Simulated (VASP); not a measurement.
# Cl2 in VASP: further runs

Cl2 is run at these levels: PBEsol; tasks: single point, relaxation of the atoms.

Program: VASP 6.6.1. These are calculated values, not measurements. Logs are shortened: lines on timing, memory, paths and dates and some standing lists are left out, and cuts for length are marked.

### Step 1. The cell of the first run

The cell holds a molecule in a box, 2 atoms: a = 12.000 Å, b = 12.200 Å, c = 12.400 Å, α = 90.00°, β = 90.00°, γ = 90.00°.

### Step 2. Single point, PBEsol

INCAR reads:

```
PREC = Accurate ; ENCUT = 400
EDIFF = 1E-6 ; ISMEAR = 0
SIGMA = 0.01 ; LREAL = F
LASPH = T ; NELM = 120
ALGO = Normal ; ISIF = 2
LWAVE = F ; LCHARG = F
GGA = PS ; NBANDS = 14
GGA_COMPAT = F ; NELMDL = -8
```

KPOINTS reads:

```
regular mesh
0
Gamma
  1 1 1
```

POSCAR reads:

```
Cl
1.0
   12.0000000000      0.0000000000      0.0000000000
    0.0000000000     12.2000000000      0.0000000000
    0.0000000000      0.0000000000     12.4000000000
Cl
2
Direct
    0.5000000000      0.5000000000      0.4198122079
    0.5000000000      0.5000000000      0.5801877921
```

Potentials or basis: VASP PAW PBE potentials, release 64 (Cl).

Command:

```
> cat potpaw_PBE.64/Cl/POTCAR > POTCAR
> mpirun -np 1 vasp_gam > vasp.out
```

OUTCAR:

```text
PREC = Accurate
   ENCUT = 400
   EDIFF = 1E-6
   ISMEAR = 0
   LREAL = F
   LASPH = T
   NELM = 120
   ISIF = 2
   GGA = PS
   NELMDL = -8

 ion  position               nearest neighbor table
   1  0.500  0.500  0.420-   2 1.99
   2  0.500  0.500  0.580-   1 1.99

  LATTYP: Found a simple orthorhombic cell.
 ALAT       =    12.0000000000
 B/A-ratio  =     1.0166666667
 C/A-ratio  =     1.0333333333

  Lattice vectors:

 A1 = (  12.0000000000,   0.0000000000,   0.0000000000)
 A2 = (   0.0000000000,  12.2000000000,   0.0000000000)
 A3 = (   0.0000000000,   0.0000000000,  12.4000000000)

Analysis of symmetry for initial positions (statically):
=====================================================================
 Subroutine PRICEL returns:
 Original cell was already a primitive cell.

 Routine SETGRP: Setting up the symmetry group for a
 simple orthorhombic supercell.

 Subroutine GETGRP returns: Found  8 space group operations
 (whereof  8 operations were pure point group operations)
 out of a pool of  8 trial point group operations.

The static configuration has the point symmetry D_2h.

Analysis of symmetry for dynamics (positions and initial velocities):
=====================================================================
 Subroutine PRICEL returns:
 Original cell was already a primitive cell.

 Routine SETGRP: Setting up the symmetry group for a
 simple orthorhombic supercell.

 Subroutine GETGRP returns: Found  8 space group operations
 (whereof  8 operations were pure point group operations)
 out of a pool of  8 trial point group operations.

The dynamic configuration has the point symmetry D_2h.

 Subroutine INISYM returns: Found  8 space group operations
 (whereof  8 operations are pure point group operations),
 and found     1 'primitive' translations

----------------------------------------------------------------------------------------

                                     Primitive cell

  volume of cell :    1815.3600

  direct lattice vectors                    reciprocal lattice vectors
    12.000000000  0.000000000  0.000000000     0.083333333  0.000000000  0.000000000
     0.000000000 12.200000000  0.000000000     0.000000000  0.081967213  0.000000000
     0.000000000  0.000000000 12.400000000     0.000000000  0.000000000  0.080645161

  length of vectors
    12.000000000 12.200000000 12.400000000     0.083333333  0.081967213  0.080645161

  position of ions in fractional coordinates (direct lattice)
     0.500000000  0.500000000  0.419812208
     0.500000000  0.500000000  0.580187792

  ion indices of the primitive-cell ions
   primitive index   ion index
                 1           1
                 2           2

----------------------------------------------------------------------------------------

 KPOINTS: regular mesh

Automatic generation of k-mesh.
 Grid dimensions read from file:
 generate k-points for:    1    1    1

 Generating k-lattice:

  Cartesian coordinates                     Fractional coordinates (reciprocal lattice)
     0.083333333  0.000000000  0.000000000     1.000000000  0.000000000  0.000000000
     0.000000000  0.081967213  0.000000000     0.000000000  1.000000000  0.000000000
     0.000000000  0.000000000  0.080645161     0.000000000  0.000000000  1.000000000

  Length of vectors
     0.083333333  0.081967213  0.080645161

  Shift w.r.t. Gamma in fractional coordinates (k-lattice)
     0.000000000  0.000000000  0.000000000

 Subroutine IBZKPT returns following result:
 ===========================================

 Found      1 irreducible k-points:

 Following reciprocal coordinates:
            Coordinates               Weight
  0.000000  0.000000  0.000000      1.000000
   k-points           NKPTS =      1   k-points in BZ     NKDIM =      1   number of bands    NBANDS=     14
   number of dos      NEDOS =    301   number of ions     NIONS =      2
   total plane-waves  NPLWV = 537600
   dimension x,y,z NGX =    80 NGY =   80 NGZ =   84
   dimension x,y,z NGXF=   160 NGYF=  160 NGZF=  168
   ions per type =               2
   NGX,Y,Z   is equivalent  to a cutoff of  11.08, 10.90, 11.26 a.u.
   NGXF,Y,Z  is equivalent  to a cutoff of  22.17, 21.80, 22.52 a.u.
 SYSTEM =  unknown system
   PREC   = accura    normal or accurate (medium, high low for compatibility)
   ISTART =      0    job   : 0-new  1-cont  2-samecut
   ICHARG =      2    charge: 1-file 2-atom 10-const
   ISPIN  =      1    spin polarized calculation?
   LNONCOLLINEAR =      F non collinear calculations
   LSORBIT =      F    spin-orbit coupling
   LASPH  =      T    aspherical Exc in radial PAW
   ENCUT  =  400.0 eV  29.40 Ry    5.42 a.u.  19.57 19.90 20.22*2*pi/ulx,y,z
   NELM   =    120;   NELMIN=  2; NELMDL= -8     # of ELM steps
   EDIFF  = 0.1E-05   stopping-criterion for ELM
   LREAL  =      F    real-space projection
   EDIFFG = 0.1E-04   stopping-criterion for IOM
   NSW    =      0    number of steps for IOM
   IBRION =     -1    ionic relax: 0-MD 1-quasi-New 2-CG
   NFREE  =      0    steps in history (QN), initial steepest desc. (CG)
   ISIF   =      2    stress and relaxation
   ISYM   =      2    0-nonsym 1-usesym 2-fastsym
   POTIM  = 0.5000    time-step for ionic-motion
   TEBEG  =    0.0;   TEEND  =   0.0 temperature during run
   PSTRESS=    0.0 pullay stress
   NELECT =      14.0000    total number of electrons
   NUPDOWN=      -1.0000    fix difference up-down
   EMIN   =  10.00;   EMAX   =-10.00  energy-range for DOS
   EFERMI =   0.00;   METHOD = LEGACY
   ISMEAR =     0;   SIGMA  =   0.01  broadening in eV -4-tet -1-fermi 0-gaus
   EFERMI_NEDOS =   21; number of points for ismear=-14 and -15
   IALGO  =     38    algorithm
   IMIX   =      4    mixing-type and parameters
     AMIX     =   0.40;   BMIX     =  1.00
     AMIX_MAG =   1.60;   BMIX_MAG =  1.00
  volume/ion in A,a.u.               =     907.68      6125.33
  Fermi-wavevector in a.u.,A,eV,Ry     =   0.323442  0.611217  1.423371  0.104615
  Thomas-Fermi vector in A             =   1.212697
   LORBIT       =      0    0 simple, 1 ext, 2 COOP (PROOUT), +10 PAW based schemes
   GGA     = PS    functional components
   LHFCALC =     F    Hartree Fock is set to
   AEXX    =    0.0000 exact exchange contribution
   IVDW    =     0    specifies the selected vdW correction
   LEPSILON=     F    determine dielectric tensor
   LRPA    =     F    only Hartree local field effects (RPA)
 non-spin polarized calculation
 Gauss-broadening in eV      SIGMA  =   0.01
  energy-cutoff  :      400.00
  volume of cell :     1815.36
 maximum number of plane-waves:     16475
 NGX is ok and might be reduce to    80

 number of electron      13.9999990 magnetization

 Free energy of the ion-electron system (eV)
  ---------------------------------------------------
  ext. energy  EPLUGINS =         0.00000000
  ---------------------------------------------------
  free energy    TOTEN  =        -3.84568390 eV

  energy without entropy =       -3.84568390  energy(sigma->0) =       -3.84568390

 E-fermi :  -6.9899     XC(G=0):  -0.5261

 val. band max:       -7.0526868360   @ k =   0.0000   0.0000   0.0000
 cond. band min:      -3.9890300528   @ k =   0.0000   0.0000   0.0000
 fundamental gap:      3.0636567832
 Fermi energy:        -6.9899434444

 k-point     1 :       0.0000    0.0000    0.0000
  band No.  band energies     occupation
      1     -23.3396      2.00000
      2     -19.0145      2.00000
      3     -11.7755      2.00000
      4      -9.7678      2.00000
      5      -9.7677      2.00000
      6      -7.0527      2.00000
      7      -7.0527      2.00000
      8      -3.9890      0.00000
      9      -0.2728      0.00000
     10       0.6819      0.00000
     11       0.7843      0.00000
     12       0.8345      0.00000
     13       0.8609      0.00000
     14       0.9451      0.00000

------------------------ aborting loop because EDIFF is reached ----------------------------------------

  FORCE on cell =-STRESS in cart. coord.  units (eV):
  Direction    XX          YY          ZZ          XY          YZ          ZX
  --------------------------------------------------------------------------------------
  -------------------------------------------------------------------------------------
  Total       -0.0177548     -0.0171600     -0.3568813     -0.0000000      0.0000000      0.0000000
  in kB       -0.0156698     -0.0151449     -0.3149718     -0.0000000      0.0000000      0.0000000
  external PRESSURE =      -0.1152622 kB  Pullay stress =       0.0000000 kB

 VOLUME and BASIS-vectors are now :
 -----------------------------------------------------------------------------
  energy-cutoff  :      400.00
  volume of cell :     1815.36
      direct lattice vectors                 reciprocal lattice vectors
    12.000000000  0.000000000  0.000000000     0.083333333  0.000000000  0.000000000
     0.000000000 12.200000000  0.000000000     0.000000000  0.081967213  0.000000000
     0.000000000  0.000000000 12.400000000     0.000000000  0.000000000  0.080645161

 POSITION                                       TOTAL-FORCE (eV/Angst)
 -----------------------------------------------------------------------------------
      6.00000      6.10000      5.20567         0.000000     -0.000000      0.167883
      6.00000      6.10000      7.19433         0.000000      0.000000     -0.167883
 -----------------------------------------------------------------------------------
    total drift:                                0.000000     -0.000000      0.000000

  FREE ENERGIE OF THE ION-ELECTRON SYSTEM (eV)
  ---------------------------------------------------
  free  energy   TOTEN  =        -3.8456839044 eV

  energy  without entropy=       -3.8456839044  energy(sigma->0) =       -3.84568390
```

It took 1.9 min on 1 thread of Intel Xeon (Emerald Rapids), shared host; peak memory 0.8 GiB.

Results:

```yaml
Free_energy: -3.8457 eV
Largest_force: 0.168 eV/Å
Gap_between_the_frontier_levels: 3.06 eV
```

Forces in eV/Å, atoms in the order of the input:
```
Cl   0.000  0.000  0.168
Cl   0.000  0.000 -0.168
```

Levels at points of the mesh, in eV from the valence-band top:
| k point | band 5 | band 6 | band 7 | band 8 | band 9 | band 10 |
| --- | --- | --- | --- | --- | --- | --- |
| (0.00, 0.00, 0.00) | -2.71 | 0.00 | 0.00 | 3.06 | 6.78 | 7.73 |

Caveat: the PAW data sets were made with another functional, which shifts forces and pressure a little.

### Step 3. Relaxation of the atoms, PBEsol

INCAR reads:

```
SYSTEM = Cl
ALGO = Normal ; EDIFF = 1E-7
EDIFFG = -0.01 ; ENCUT = 450
GGA = PS ; GGA_COMPAT = .False.
IBRION = 2 ; ISIF = 2
ISMEAR = 0 ; LASPH = .True.
LCHARG = .False. ; LREAL = .False.
LWAVE = .False. ; NELM = 120
NELMDL = -8 ; NELMIN = 4
NSW = 60 ; PREC = Accurate
SIGMA = 0.01
```

KPOINTS reads:

```
k-points
0
Gamma
  1 1 1
  0 0 0
```

POSCAR reads:

```
Cl
1.0
   12.0000000000      0.0000000000      0.0000000000
    0.0000000000     12.2000000000      0.0000000000
    0.0000000000      0.0000000000     12.4000000000
Cl
2
Direct
    0.5000000000      0.5000000000      0.4198387097
    0.5000000000      0.5000000000      0.5801612903
```

Potentials or basis: VASP PAW PBE potentials, release 64 (Cl).

Command:

```
> cat potpaw_PBE.64/Cl/POTCAR > POTCAR
> mpirun -np 1 vasp_gam > vasp.out
```

It took 4 min on 1 thread of Intel Xeon 8481C, shared host; peak memory 1.2 GiB.

It converged, with:

```
Free energy                     : -3.8448 eV
Energy gained by relaxing       : 0.3 meV/atom
Ionic steps                     : 3
Gap between the frontier levels : 3.12 eV
```

Step by step:
```
step  energy change (eV)  largest force (eV/Å)  pressure (GPa)
   1              0.0000                0.1542           -0.01
   2             -0.0001                0.1426            0.01
   3             -0.0006                0.0003            0.00
```

Final structure:
```xyz
2
Lattice="12.0000 0.0000 0.0000 0.0000 12.2000 0.0000 0.0000 0.0000 12.4000" Properties=species:S:1:pos:R:3 pbc="T T T"
Cl    6.0000    6.1000    5.2099
Cl    6.0000    6.1000    7.1901
```

Levels at points of the mesh, in eV from the valence-band top:
```csv
k point,band 3,band 4,band 5,band 6,band 7,band 8,band 9,band 10,band 11
"(0.00, 0.00, 0.00)",-4.76,-2.76,-2.76,0.00,0.00,3.12,6.76,7.71,7.83
```

Caveat: the PAW data sets were made with another functional, which shifts forces and pressure a little.
